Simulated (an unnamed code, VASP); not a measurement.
One calculation of AlNi2, two programs

```
Al Ni
1.0
     3.88340    0.00360    0.04189
    -1.93859    3.38846   -0.04717
     0.05170   -0.03737    4.80056
Al Ni
2 4
Direct
  0.29415 0.66329 0.20072
  0.64491 0.33812 0.79981
  0.34460 0.66672 0.66133
  0.68065 0.35083 0.31908
  0.00364 0.01153 0.50678
  0.98870 0.98625 0.01781
```

Change from the starting cell: all atoms moved at random (sigma 0.07 Å), cell strained at random (1 %).

Alike in both runs: task single point; functional PBEsol; k mesh 8 × 8 × 6; occupations gaussian, width 0.1 eV; no spin polarisation.

|  | VASP | unnamed code |
| --- | --- | --- |
| version | VASP 6.6.1 | unnamed code |
| potentials or method | VASP PAW PBE potentials, release 64 (Al, Ni), cutoff 520 eV | scalar-relativistic, plane waves, PAW |
| valence electrons in the cell | 46 | 78 |

The unnamed code gave:

```
gap on the k mesh at the Fermi level (eV)                     : none
pressure (GPa)                                                : 16.6
traceless stress, the component that is largest in VASP (GPa) : 2.31
rms of the force components (eV/Å)                            : 0.971
```

Q: Estimate VASP's values.

A: gap on the k mesh at the Fermi level (eV): none; pressure (GPa): 16.6; traceless stress, the component that is largest in VASP (GPa): 2.29; rms of the force components (eV/Å): 0.973.

VASP's potentials were made for PBE, not for PBEsol. Atom by atom the forces differ by 0.005 eV/Å (rms over components). A gap of «none» marks a metal or a gap that the smearing closes. VASP's potentials hold 46 valence electrons a cell and the unnamed code's 78, so a difference there can come from the potentials and not from the codes.

Time and hardware:

- unnamed code: 91 s of wall time on 1 thread of an Arm Neoverse N1, started by `dft run input.yaml --threads 1 --pin off --max-ram 2560MiB --backend cpu --events-out ev --progress --plain --runs-dir out`.

Each run was timed once on a host shared with other jobs, which can slow it. A time includes anything else that the run computed. The unnamed code was a development build. These times show the scale of the cost.
